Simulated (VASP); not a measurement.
# CdO (Fm-3m) in VASP: a series of runs, part 2 of 2

VASP 6.6.1.

**3. Single point, BLYP**

This run uses another cell than the first one, of 12.45 Å³/atom.

INCAR reads:

```
AGGAC = 1.0
AGGAX = 1.0
ALDAC = 0.0
ALDAX = 1.0
ALGO = Normal
EDIFF = 1E-6
ENCUT = 600
GGA = B5
GGA_COMPAT = F
ISIF = 2
ISMEAR = -1
LASPH = T
LCHARG = F
LREAL = F
LWAVE = F
NBANDS = 16
NELM = 120
PREC = Accurate
SIGMA = 0.05
```

KPOINTS reads:

```
k-points
0
Gamma
  10 10 10
```

POSCAR reads:

```
CdO
1.0
    0.0000000000      2.3177461075      2.3177461075
    2.3177461075      0.0000000000      2.3177461075
    2.3177461075      2.3177461075      0.0000000000
Cd O
1 1
Direct
    0.0000000000      0.0000000000      0.0000000000
    0.5000000000      0.5000000000      0.5000000000
```

Potentials or basis: VASP PAW PBE potentials, release 64 (Cd, O).

Command:

```bash
> cat potpaw_PBE.64/Cd/POTCAR potpaw_PBE.64/O/POTCAR > POTCAR
> mpirun -np 1 vasp_std > vasp.out
```

OUTCAR:

```text
EDIFF = 1E-6
   ENCUT = 600
   GGA = B5
   ISIF = 2
   ISMEAR = -1
   LASPH = T
   LREAL = F
   NELM = 120
   PREC = Accurate

 ion  position               nearest neighbor table
   1  0.000  0.000  0.000-   2 2.32   2 2.32   2 2.32   2 2.32   2 2.32   2 2.32
   2  0.500  0.500  0.500-   1 2.32   1 2.32   1 2.32   1 2.32   1 2.32   1 2.32

  LATTYP: Found a face centered cubic cell.
 ALAT       =     4.6354922150

  Lattice vectors:

 A1 = (   0.0000000000,   2.3177461075,   2.3177461075)
 A2 = (   2.3177461075,   0.0000000000,   2.3177461075)
 A3 = (   2.3177461075,   2.3177461075,   0.0000000000)

Analysis of symmetry for initial positions (statically):
=====================================================================
 Subroutine PRICEL returns:
 Original cell was already a primitive cell.

 Routine SETGRP: Setting up the symmetry group for a
 face centered cubic supercell.

 Subroutine GETGRP returns: Found 48 space group operations
 (whereof 48 operations were pure point group operations)
 out of a pool of 48 trial point group operations.

The static configuration has the point symmetry O_h .

Analysis of symmetry for dynamics (positions and initial velocities):
=====================================================================
 Subroutine PRICEL returns:
 Original cell was already a primitive cell.

 Routine SETGRP: Setting up the symmetry group for a
 face centered cubic supercell.

 Subroutine GETGRP returns: Found 48 space group operations
 (whereof 48 operations were pure point group operations)
 out of a pool of 48 trial point group operations.

The dynamic configuration has the point symmetry O_h .

 Subroutine INISYM returns: Found 48 space group operations
 (whereof 48 operations are pure point group operations),
 and found     1 'primitive' translations

[... 105 lines left out ...]
   NELECT =      18.0000    total number of electrons
   NUPDOWN=      -1.0000    fix difference up-down
   EMIN   =  10.00;   EMAX   =-10.00  energy-range for DOS
   EFERMI =   0.00;   METHOD = LEGACY
   ISMEAR =    -1;   SIGMA  =   0.05  broadening in eV -4-tet -1-fermi 0-gaus
   EFERMI_NEDOS =   21; number of points for ismear=-14 and -15
   IALGO  =     38    algorithm
   IMIX   =      4    mixing-type and parameters
     AMIX     =   0.40;   BMIX     =  1.00
     AMIX_MAG =   1.60;   BMIX_MAG =  1.00
  volume/ion in A,a.u.               =      12.45        84.02
  Fermi-wavevector in a.u.,A,eV,Ry     =   1.469230  2.776442 29.370039  2.158637
  Thomas-Fermi vector in A             =   2.584632
   LORBIT       =      0    0 simple, 1 ext, 2 COOP (PROOUT), +10 PAW based schemes
   GGA     = B5    functional components
   LHFCALC =     F    Hartree Fock is set to
   AEXX    =    0.0000 exact exchange contribution
   IVDW    =     0    specifies the selected vdW correction
   LEPSILON=     F    determine dielectric tensor
   LRPA    =     F    only Hartree local field effects (RPA)
 non-spin polarized calculation
  energy-cutoff  :      600.00
  volume of cell :       24.90
 maximum number of plane-waves:       869
 NGX is ok and might be reduce to    28
   NGX = 13   NGY = 13   NGZ = 13

 number of electron      18.0000002 magnetization

 Free energy of the ion-electron system (eV)
  ---------------------------------------------------
  ext. energy  EPLUGINS =         0.00000000
  ---------------------------------------------------
  free energy    TOTEN  =        -6.75450997 eV

  energy without entropy =       -6.75398277  energy(sigma->0) =       -6.75424637

 E-fermi :   2.9875     XC(G=0): -11.3805

 val. band max:        2.8263815733   @ k =   0.5000   0.0000   0.0000
 cond. band min:       3.5999454371   @ k =   0.1000   0.0000   0.0000
 fundamental gap:      0.7735638639
 Fermi energy:         2.9875397254

 k-point     1 :       0.0000    0.0000    0.0000
  band No.  band energies     occupation
      1     -14.7495      2.00000
      2      -4.0169      2.00000
      3      -4.0169      2.00000
      4      -4.0169      2.00000
      5      -3.6835      2.00000
      6      -3.6835      2.00000
[... 433 lines left out ...]
      3      -4.1300      2.00000
      4      -3.7102      2.00000
      5      -3.5128      2.00000
      6      -3.3714      2.00000
[... 8 lines left out ...]
     15      27.4095      0.00000
     16      27.7792      0.00000

 [... further k-points ...]
[... 5 lines left out ...]
  --------------------------------------------------------------------------------------
  -------------------------------------------------------------------------------------
  Total        3.2903879      3.2903879      3.2903879     -0.0000000      0.0000000     -0.0000000
  in kB      211.7045049    211.7045049    211.7045049     -0.0000000      0.0000000     -0.0000000
  external PRESSURE =     211.7045049 kB  Pullay stress =       0.0000000 kB

 VOLUME and BASIS-vectors are now :
 -----------------------------------------------------------------------------
  energy-cutoff  :      600.00
  volume of cell :       24.90
      direct lattice vectors                 reciprocal lattice vectors
     0.000000000  2.317746108  2.317746108    -0.215726821  0.215726821  0.215726821
     2.317746108  0.000000000  2.317746108     0.215726821 -0.215726821  0.215726821
     2.317746108  2.317746108  0.000000000     0.215726821  0.215726821 -0.215726821

 POSITION                                       TOTAL-FORCE (eV/Angst)
 -----------------------------------------------------------------------------------
      0.00000      0.00000      0.00000         0.000000      0.000000      0.000000
      2.31775      2.31775      2.31775        -0.000000     -0.000000      0.000000
 -----------------------------------------------------------------------------------
    total drift:                                0.000000      0.000000      0.000000

  FREE ENERGIE OF THE ION-ELECTRON SYSTEM (eV)
  ---------------------------------------------------
  free  energy   TOTEN  =        -6.7545099714 eV

  energy  without entropy=       -6.7539827737  energy(sigma->0) =       -6.75424637
```

OSZICAR:

```text
N       E                     dE             d eps       ncg     rms          rms(c)
DAV:   1     0.123182576668E+03    0.12318E+03   -0.11448E+04  1608   0.130E+03
DAV:   2    -0.529811801180E+01   -0.12848E+03   -0.11724E+03  1656   0.305E+02
DAV:   3    -0.895941615453E+01   -0.36613E+01   -0.36539E+01  1864   0.563E+01
DAV:   4    -0.896887397911E+01   -0.94578E-02   -0.94577E-02  1872   0.271E+00
DAV:   5    -0.896890185681E+01   -0.27878E-04   -0.27878E-04  1880   0.134E-01    0.113E+01
DAV:   6    -0.678149653037E+01    0.21874E+01   -0.55861E+00  1944   0.430E+01    0.973E+00
DAV:   7    -0.677490925296E+01    0.65873E-02   -0.95461E-01  1592   0.909E+00    0.510E+00
DAV:   8    -0.675966803233E+01    0.15241E-01   -0.12508E-01  1608   0.310E+00    0.846E-01
DAV:   9    -0.675437024038E+01    0.52978E-02   -0.12100E-02  1904   0.122E+00    0.136E-01
DAV:  10    -0.675447495797E+01   -0.10472E-03   -0.11531E-03  1672   0.367E-01    0.545E-02
DAV:  11    -0.675451357228E+01   -0.38614E-04   -0.13845E-04  1792   0.110E-01    0.349E-02
DAV:  12    -0.675450997097E+01    0.36013E-05   -0.17661E-05  1720   0.441E-02    0.867E-03
DAV:  13    -0.675450997144E+01   -0.46703E-09   -0.13749E-06  1552   0.112E-02
   1 F= -.67545100E+01 E0= -.67542464E+01  d E =-.527198E-03
```

It took 43 s on 1 thread of AMD EPYC 7R43 (Zen 3), shared host; peak memory 0.13 GiB.

Results:

| Quantity | Value |
| --- | --- |
| Free energy | -6.7545 eV |
| Pressure | 21.2 GPa |
| Band gap on the k mesh | zero (bands 9 and 10 overlap by 0.19 eV) |

Caveat: the cell stands under pressure; semilocal functionals underestimate gaps, so a narrow gap can read as zero; the PAW data sets were made with another functional, which shifts forces and pressure a little.
